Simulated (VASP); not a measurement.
Input of a VASP 6.6.1 run:

Contents of INCAR:

```
SYSTEM = MoS2
PREC     = Accurate       ! precision mode
ENCUT    = 400            ! plane-wave cutoff, eV
EDIFF    = 1E-6           ! SCF threshold, eV
ISMEAR   = 0              ! smearing method
SIGMA    = 0.04           ! smearing width, eV
LREAL    = .FALSE.        ! projectors in reciprocal space
LASPH    = .TRUE.         ! aspherical terms in the spheres
NELM     = 120            ! most SCF steps
ALGO     = Normal         ! electronic algorithm
ISIF     = 2              ! what is computed and relaxed
LWAVE    = .FALSE.        ! write WAVECAR
LCHARG   = .TRUE.         ! write CHGCAR
LDIPOL   = .TRUE.       
IDIPOL   = 3            
DIPOL    = 0.5 0.5 0.360
GGA      = PS             ! functional
IVDW     = 13             ! dispersion correction
LELF     = .TRUE.         ! ELF
LVHAR    = .TRUE.       
LVACPOTAV= .TRUE.       
NBANDS   = 20             ! bands
GGA_COMPAT= .FALSE.      
NELMDL   = -8
```

KPOINTS

```
Automatic mesh
0
G
  12 12 1
  0 0 0
```

File POSCAR:

```
MoS2
1.0
    3.1988338346      0.0000000000      0.0000000000
   -1.5994169173      2.7702713633      0.0000000000
    0.0000000000      0.0000000000     25.9200000000
S Mo
2 1
Direct
    0.6666666667      0.3333333333      0.3003604840
    0.6666666667      0.3333333333      0.4188083192
    0.3333333333      0.6666666667      0.3596417089
```

Potentials or basis: VASP PAW PBE potentials, release 64 (S, Mo_sv).

The run is started by

```console
$ cat potpaw_PBE.64/S/POTCAR potpaw_PBE.64/Mo_sv/POTCAR > POTCAR
$ mpirun -np 1 vasp_std > vasp.out
```

(1) What does it give for the dispersion energy per atom?

(2) Predict the largest force.

(3) What does it give for the band gap on the k mesh?

Results:

(1) -0.164 eV.

(2) 0.049 eV/Å.

(3) 1.41 eV (least direct gap 1.59 eV).

Caveat: the PAW data sets were made with another functional, which shifts forces and pressure a little.

The PBEsol+D4 single point behind this (3 atoms in its input) needed 1.9 min of wall time on one MPI rank of Intel Xeon (Emerald Rapids). The host was shared with other jobs.
